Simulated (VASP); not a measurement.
AlCo: single point with PBEsol

AlCo:

```xyz
4
Lattice="-2.8226 0.0000 0.0000 0.0000 2.8226 2.8226 0.0000 2.8226 -2.8226" Properties=species:S:1:pos:R:3 pbc="T T T"
Al    0.0000    0.0000   -0.1871
Al    0.0000    2.8226    0.1871
Co   -1.4113    1.1863    1.4113
Co   -1.4113    1.6363   -1.4113
```

This cell differs from its parent crystal: atoms displaced along a vibrational mode.

| Item | Value |
| --- | --- |
| Program | VASP 6.6.1 |
| Task | single point |
| Functional | PBEsol |
| Potentials or basis | VASP PAW PBE potentials, release 64 (Al, Co) |
| Cutoff | 520 eV |
| k mesh | 22 × 16 × 16 |
| Occupations | gaussian, width 0.15 eV |
| Spin | no spin polarisation |
| Dipole correction | no |
| Further INCAR settings | ALGO = Fast; EDIFF = 1e-06; NBANDS = 20 |

```yaml
Pressure: 4.7 GPa
Largest_force: 1.850 eV/Å
Band_gap_on_the_k_mesh: zero (bands 12 and 13 overlap by 0.95 eV)
```

Forces in eV/Å, atoms in the order of the input:
```
Al   0.000  0.000  1.112
Al   0.000  0.000 -1.112
Co   0.000  1.850  0.000
Co   0.000 -1.850  0.000
```

Stress tensor (GPa, compression positive):
```
-3.17  0.00  0.00
 0.00  5.04  0.00
 0.00  0.00 12.33
```

Levels at points of the mesh, in eV from the Fermi level:
```tsv
k point	band 10	band 11	band 12	band 13	band 14	band 15
(0.00, 0.00, 0.00)	-0.81	-0.62	-0.43	-0.20	1.90	3.40
(0.50, 0.00, 0.00)	-0.24	-0.07	0.16	2.51	2.79	3.00
(0.00, 0.50, 0.00)	-1.15	-1.01	-0.81	0.70	1.79	3.55
(0.50, 0.50, 0.00)	-1.02	-0.80	0.14	0.31	0.52	4.88
(0.00, 0.50, 0.50)	-1.32	-0.59	-0.55	0.01	0.09	8.47
(0.50, 0.50, 0.50)	-1.39	-1.12	-0.63	-0.07	-0.07	2.30
```

Run time: 19 min on 1 thread of Oxide Virtual Turin-like Processor, on a shared host, peak memory 0.7 GiB.

Caveat: the cell differs from its parent crystal (atoms displaced along a vibrational mode); the stress differs along the axes, from -3 to 12 GPa; the PAW data sets were made with another functional, which shifts forces and pressure a little; the run has no spin polarisation. Spin polarisation is off, so any magnetic state and its effect on volume and gap are missing.
